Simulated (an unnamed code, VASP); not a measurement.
# One calculation of Sn2Te3Se, two programs

File INCAR:

```
SYSTEM = Sn2Te3Se
  PREC = Accurate
  ENCUT = 600
  EDIFF = 1E-6
  ISMEAR = 0
  SIGMA = 0.1
  LREAL = .FALSE.
  LASPH = .TRUE.
  NELM = 80
  ALGO = Normal
  ISIF = 3
  LWAVE = .FALSE.
  LCHARG = .FALSE.
  GGA = PE
  IBRION = 2
  NSW = 90
  EDIFFG = -0.04
```

File KPOINTS:

```
Automatic mesh
0
G
  3 3 6
  0 0 0
```

File POSCAR:

```
Sn2Te3Se
1.0
   10.1721035308      0.0000000000      0.0000000000
   -5.0860517654      8.8093000676      0.0000000000
    0.0000000000      0.0000000000      3.0758413356
Sn Te Se
2 3 1
Direct
    0.3333333333      0.6666666667      0.5000000000
    0.6666666667      0.3333333333      0.5000000000
    0.5000000000      0.0000000000      0.5000000000
    0.0000000000      0.5000000000      0.5000000000
    0.5000000000      0.5000000000      0.5000000000
    0.0000000000      0.0000000000      0.5000000000
```

Input for the unnamed code:

```yaml
crystal:
  lattice:
    - [10.1721035308, 0.0, 0.0]
    - [-5.0860517654, 8.8093000676, 0.0]
    - [0.0, 0.0, 3.0758413356]
  atoms:
    - { symbol: Sn, position: [0.3333333333, 0.6666666667, 0.5] }
    - { symbol: Sn, position: [0.6666666667, 0.3333333333, 0.5] }
    - { symbol: Te, position: [0.5, 0.0, 0.5] }
    - { symbol: Te, position: [0.0, 0.5, 0.5] }
    - { symbol: Te, position: [0.5, 0.5, 0.5] }
    - { symbol: Se, position: [0.0, 0.0, 0.5] }
basis:
  ecutwfc: 420
kpoints:
  mp_grid: { grid: [3, 3, 6] }
hamiltonian:
  xc: pbe
scf:
  occupations: { method: gaussian, width: 0.1 }
  lower_state_search: "off"
output:
  forces: true
  stress: true
  eigenvalues: true
relax:
  adjacent_minimum: "off"
  f_tol: 0.04
  max_steps: 70
  cell: { stress_tol: 0.4 }
```

Alike in both runs: task relaxation of cell and atoms; functional PBE; k mesh 3 × 3 × 6; occupations gaussian, width 0.1 eV; no spin polarisation.

|  | VASP | unnamed code |
| --- | --- | --- |
| version | VASP 6.6.1 | unnamed code |
| potentials or method | VASP PAW PBE potentials, release 64 (Sn_d, Te, Se) | scalar-relativistic, plane waves, PAW |
| plane-wave cutoff (eV) | 600 | 420 |
| valence electrons in the cell | 52 | 92 |

|  | VASP | unnamed code | unnamed code less VASP |
| --- | --- | --- | --- |
| gap on the k mesh at the Fermi level, each at its own relaxed structure (eV) | none | none | - |
| relaxed volume (Å³/atom) | 45.87 | 45.92 | +0.045 |
| relaxed length of the cell vector where the two differ most in proportion (Å) | 10.538 | 10.542 | +0.0040 |

A gap of «none» marks a metal or a gap that the smearing closes. VASP's potentials hold 52 valence electrons a cell and the unnamed code's 92, so a difference there can come from the potentials and not from the codes.

Spin-orbit coupling is off throughout.

Time and hardware:

- unnamed code: 140 s of wall time on 1 thread of an Intel Xeon at 2.7 GHz, started by `dft run input.yaml --threads 1 --pin off --max-ram 2560MiB --backend cpu --events-out ev --progress --plain --runs-dir out`.

Each time is that of a single run on a shared host, so it is rough. The unnamed code's time covers its whole relaxation, of 6 steps. The unnamed code was a development build.
